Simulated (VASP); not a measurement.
Write the native input for VASP 6.6.1 that does the following.

| Quantity | Value |
| --- | --- |
| Task | single point |
| Functional | r2SCAN |
| Potentials or basis | VASP PAW PBE potentials, release 64 (Si) |
| Cutoff | 550 eV |
| k mesh | 8 × 8 × 8 |
| Occupations | gaussian, width 0.02 eV |
| Spin | no spin polarisation |
| Dipole correction | no |
| Further INCAR settings | ALGO = Normal; EDIFF = 1e-06; NBANDS = 11 |

The system is Si.

```
Si
1.0
     0.00000    2.72211    2.72211
     2.72211    0.00000    2.72211
     2.72211    2.72211    0.00000
Si
2
Direct
  0.00000 0.00000 0.00000
  0.25000 0.25000 0.25000
```

One way to write it, as run:

POSCAR

```
Si
1.0
    0.0000000000      2.7221054792      2.7221054792
    2.7221054792      0.0000000000      2.7221054792
    2.7221054792      2.7221054792      0.0000000000
Si
2
Direct
    0.0000000000      0.0000000000      0.0000000000
    0.2500000000      0.2500000000      0.2500000000
```

INCAR.step1

```
ALGO = Normal
EDIFF = 1E-5
ENCUT = 550
GGA = PE
GGA_COMPAT = F
ISMEAR = 0
LASPH = T
LCHARG = F
LREAL = F
LWAVE = T
NBANDS = 11
NELM = 120
PREC = Accurate
SIGMA = 0.02
```

INCAR.step2

```
ALGO = Normal
EDIFF = 1E-6
ENCUT = 550
GGA_COMPAT = F
ISIF = 2
ISMEAR = 0
ISTART = 1
LASPH = T
LCHARG = T
LELF = T
LMIXTAU = T
LREAL = F
LVHAR = T
LWAVE = F
METAGGA = R2SCAN
NBANDS = 11
NELM = 120
PREC = Accurate
SIGMA = 0.02
```

KPOINTS

```
k-points
0
Gamma
  8 8 8
```

Potentials or basis: VASP PAW PBE potentials, release 64 (Si).

Command:

```console
$ cat potpaw_PBE.64/Si/POTCAR > POTCAR
$ cp INCAR.step1 INCAR
$ mpirun -np 1 vasp_std > vasp.out
$ cp INCAR.step2 INCAR
$ mpirun -np 1 vasp_std > vasp.out
```

Results of the run:

```
Pressure               : -0.2 GPa
Band gap on the k mesh : 0.83 eV (least direct gap 2.75 eV)
```

Caveat: the PAW data sets were made with another functional, which shifts forces and pressure a little.

It took 82 s on 1 thread of Intel Xeon 8481C (shared host), peak memory 0.16 GiB.
